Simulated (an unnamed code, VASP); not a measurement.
## Sr: VASP beside the unnamed code

```xyz
2
Lattice="4.2214 0.0000 0.0000 -2.1107 3.6559 0.0000 0.0000 0.0000 7.5981" Properties=species:S:1:pos:R:3 pbc="T T T"
Sr    0.0000    2.4372    1.8995
Sr    2.1107    1.2186    5.6986
```

Alike in both runs: task single point; functional PBE; k mesh 15 × 15 × 8; occupations gaussian, width 0.15 eV; no spin polarisation.

```csv
,VASP,unnamed code
version,VASP 6.6.1,unnamed code
potentials or method,"VASP PAW PBE potentials, release 64 (Sr_sv)","scalar-relativistic, plane waves, PAW"
plane-wave cutoff (eV),520,420
valence electrons in the cell,20,20
```

```tsv
	VASP	unnamed code	unnamed code less VASP
gap on the k mesh at the Fermi level (eV)	none	none	-
pressure (GPa)	-0.6	-0.6	0.00
traceless stress, the component that is largest in VASP (GPa)	-1.29	-1.29	+0.002
```

A gap of «none» marks a metal or a gap that the smearing closes.

How long it took:

- unnamed code: 11 s of wall time on 1 thread of an Arm Neoverse V1, started by `dft run input.yaml --threads 1 --pin off --max-ram 2048MiB --backend cpu --events-out ev --progress --plain --runs-dir out`.

Each run was timed once on a host shared with other jobs, which can slow it. A run may also have computed things that aren't shown. The unnamed code was a development build. These times show the scale of the cost.
